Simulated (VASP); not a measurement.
**Mo: relaxation of cell and atoms with PBE+D3(BJ)**

Crystal: Mo.

```
Mo
1.0
    -1.57342    1.57342    1.57342
     1.57342   -1.57342    1.57342
     1.57342    1.57342   -1.57342
Mo
1
Direct
  0.00000 0.00000 0.00000
```

| Quantity | Value |
| --- | --- |
| Program | VASP 6.6.1 |
| Task | relaxation of cell and atoms |
| Functional | PBE |
| Dispersion | D3(BJ) |
| Potentials or basis | VASP PAW PBE potentials, release 64 (Mo_sv) |
| Cutoff | 500 eV |
| k mesh | 18 × 18 × 18 |
| Occupations | gaussian, width 0.1 eV |
| Spin | no spin polarisation |
| Dipole correction | no |
| Further INCAR settings | ALGO = Normal; EDIFF = 1e-07; IBRION = 2; EDIFFG = -0.002; NSW = 100; ISIF = 3 |

| Item | Value |
| --- | --- |
| Relaxed volume | 15.37 Å³/atom |
| Relaxed cell | a = 2.713 Å, b = 2.713 Å, c = 2.713 Å, α = 109.47°, β = 109.47°, γ = 109.47° |
| Space group after relaxing (to 0.1 Å) | Im-3m (No. 229) |
| Energy gained by relaxing | 2.5 meV/atom |
| Ionic steps | 6 |
| Pressure after relaxing | 0.0 GPa |
| Band gap on the k mesh | zero (bands 7 and 8 overlap by 5.47 eV) |
| Dispersion energy per atom | -0.727 eV |

Step by step:
```tsv
step	energy change (eV)	largest force (eV/Å)	pressure (GPa)	volume (Å³)
1	0.0000	0.0000	-3.69	15.58
2	0.0180	0.0000	11.69	14.78
3	-0.0025	0.0000	-0.05	15.37
4	-0.0025	0.0000	0.03	15.37
5	-0.0025	0.0000	-0.06	15.37
6	-0.0025	0.0000	0.00	15.37
```

Final structure:
```
Mo
1.0
    -1.56624    1.56624    1.56624
     1.56624   -1.56624    1.56624
     1.56624    1.56624   -1.56624
Mo
1
Direct
  0.00000 0.00000 0.00000
```

Levels at points of the mesh, in eV from the Fermi level:
```csv
k point,band 4,band 5,band 6,band 7,band 8,band 9,band 10,band 11
"(0.00, 0.00, 0.00)",-34.53,-7.32,-1.42,-1.42,-1.42,1.67,1.67,14.83
"(0.50, 0.00, 0.00)",-34.55,-5.45,-3.51,1.67,1.71,2.35,4.84,11.97
"(0.50, 0.50, 0.50)",-35.55,-5.60,-5.60,4.05,4.05,4.05,9.17,9.17
```

Run time: 85 s on 1 thread of Intel Xeon 8481C, on a shared host, peak memory 0.16 GiB.
